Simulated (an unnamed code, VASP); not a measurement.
# One calculation of Ge2Sb2Te, two programs

Contents of INCAR:

```
PREC = Accurate
ENCUT = 520
EDIFF = 1E-7
ISMEAR = 0
SIGMA = 0.1
LREAL = False
LASPH = True
NELM = 100
ALGO = Normal
ISIF = 2
LWAVE = False
LCHARG = False
GGA = PE
NBANDS = 55
```

File KPOINTS:

```
Automatic mesh
0
Gamma
  2 2 4
```

POSCAR

```
Ge2Sb2Te
1.0
    8.1010396400      0.0000000000      0.0000000000
    0.0000000000      8.1010396400      0.0000000000
    0.0000000000      0.0000000000      4.2747658900
Ge Sb Te
4 4 2
Direct
    0.3698620000      0.1301380000      0.0000000000
    0.1301380000      0.6301380000      0.0000000000
    0.8698620000      0.3698620000      0.0000000000
    0.6301380000      0.8698620000      0.0000000000
    0.6730049900      0.1730049900      0.5000000000
    0.3269950100      0.8269950100      0.5000000000
    0.8269950100      0.6730049900      0.5000000000
    0.1730049900      0.3269950100      0.5000000000
    0.5000000000      0.5000000000      0.0000000000
    0.0000000000      0.0000000000      0.0000000000
```

Input for the unnamed code:

```yaml
crystal:
  lattice:
    - [8.10103964, 0.0, 0.0]
    - [0.0, 8.10103964, 0.0]
    - [0.0, 0.0, 4.27476589]
  atoms:
    - { symbol: Ge, position: [0.369862, 0.130138, 0.0] }
    - { symbol: Ge, position: [0.130138, 0.630138, 0.0] }
    - { symbol: Ge, position: [0.869862, 0.369862, 0.0] }
    - { symbol: Ge, position: [0.630138, 0.869862, 0.0] }
    - { symbol: Sb, position: [0.67300499, 0.17300499, 0.5] }
    - { symbol: Sb, position: [0.32699501, 0.82699501, 0.5] }
    - { symbol: Sb, position: [0.82699501, 0.67300499, 0.5] }
    - { symbol: Sb, position: [0.17300499, 0.32699501, 0.5] }
    - { symbol: Te, position: [0.5, 0.5, 0.0] }
    - { symbol: Te, position: [0.0, 0.0, 0.0] }
basis:
  ecutwfc: 420
kpoints:
  mp_grid: { grid: [2, 2, 4] }
hamiltonian:
  xc: pbe
scf:
  occupations: { method: gaussian, width: 0.1 }
  lower_state_search: "off"
output:
  forces: true
  stress: true
  eigenvalues: true
```

Change from the starting cell: species swapped into the Nd2InRh2 type (P4/mbm, No. 127).

Alike in both runs: task single point; functional PBE; k mesh 2 × 2 × 4; occupations gaussian, width 0.1 eV; no spin polarisation.

|  | VASP | unnamed code |
| --- | --- | --- |
| version | VASP 6.6.1 | unnamed code |
| potentials or method | VASP PAW PBE potentials, release 64 (Ge_d, Sb, Te) | scalar-relativistic, plane waves, PAW |
| plane-wave cutoff (eV) | 520 | 420 |
| valence electrons in the cell | 88 | 148 |

The unnamed code gave:

- gap on the k mesh at the Fermi level (eV): none
- pressure (GPa): -4.4
- traceless stress, the component that is largest in VASP (GPa): -1.34
- rms of the force components (eV/Å): 0.144

Which values does VASP return?

gap on the k mesh at the Fermi level (eV): none; pressure (GPa): -4.4; traceless stress, the component that is largest in VASP (GPa): -1.34; rms of the force components (eV/Å): 0.146.

Atom by atom the forces differ by 0.001 eV/Å (rms over components). A gap of «none» marks a metal or a gap that the smearing closes. VASP's potentials hold 88 valence electrons a cell and the unnamed code's 148, so a difference there can come from the potentials and not from the codes.

The k mesh is coarse, so the values compare programs but aren't converged. Spin-orbit coupling is off throughout.

Time and hardware:

|  | unnamed code | VASP |
| --- | --- | --- |
| wall time | 33 s | not given |
| run on | 1 thread | 1 core |
| processor | AMD EPYC (Zen 3) | Intel Xeon 8259CL |
| launch command | `dft run input.yaml --threads 1 --pin off --max-ram 2560MiB --backend cpu --events-out ev --progress --plain --runs-dir out` | `mpirun -np 1 vasp_std > vasp.out` |

Each time is that of a single run on a shared host, so it is rough. A time includes anything else that the run computed. The unnamed code was a development build.
